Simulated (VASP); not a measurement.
Write the native input for VASP 6.6.1 that does the following.

- Task: single point
- Functional: PBEsol
- Potentials or basis: VASP PAW PBE potentials, release 64 (Mg, Te)
- Cutoff: 600 eV
- k mesh: 2 × 2 × 2
- Occupations: gaussian, width 0.01 eV
- Spin: no spin polarisation
- Dipole correction: no
- Further INCAR settings: ALGO = Normal; EDIFF = 1e-06; NBANDS = 46

The structure of MgTe lies in POSCAR:

```
MgTe
1.0
    9.1414740000      0.0000000000      0.0000000000
    4.5707370000      7.9167487120      0.0000000000
    4.5707370000      2.6389162373      7.4639822656
Mg Te
8 8
Direct
    0.0000000000      0.0000000000      0.0000000000
    0.0000000000      0.0000000000      0.5000000000
    0.0000000000      0.5000000000      0.0000000000
    0.0000000000      0.5000000000      0.5000000000
    0.5000000000      0.0000000000      0.0000000000
    0.5000000000      0.0000000000      0.5000000000
    0.5000000000      0.5000000000      0.0000000000
    0.5000000000      0.5000000000      0.5000000000
    0.3750000000      0.3750000000      0.3750000000
    0.3750000000      0.3750000000      0.8750000000
    0.3750000000      0.8750000000      0.3750000000
    0.3750000000      0.8750000000      0.8750000000
    0.8750000000      0.3750000000      0.3750000000
    0.8750000000      0.3750000000      0.8750000000
    0.8750000000      0.8750000000      0.3750000000
    0.8750000000      0.8750000000      0.8750000000
```

The input as run:

INCAR

```
ALGO = Normal
EDIFF = 1E-6
ENCUT = 600
GGA = PS
GGA_COMPAT = F
ISIF = 2
ISMEAR = 0
LASPH = T
LCHARG = F
LREAL = F
LWAVE = F
NBANDS = 46
NELM = 120
PREC = Accurate
SIGMA = 0.01
```

KPOINTS

```
k-points
0
Gamma
  2 2 2
```

Potentials or basis: VASP PAW PBE potentials, release 64 (Mg, Te).

Run with:

```console
$ cat potpaw_PBE.64/Mg/POTCAR potpaw_PBE.64/Te/POTCAR > POTCAR
$ mpirun -np 1 vasp_std > vasp.out
```

Results of the run:

* Pressure: -0.3 GPa
* Band gap on the k mesh: 2.29 eV

Caveat: the k points lie up to 0.42 Å⁻¹ apart; the PAW data sets were made with another functional, which shifts forces and pressure a little; spin-orbit coupling is left out, which moves the levels of the heavy elements.

Wall time 5.6 min on 1 thread of Intel Xeon 8259CL, with other jobs on the host, peak memory 0.94 GiB.
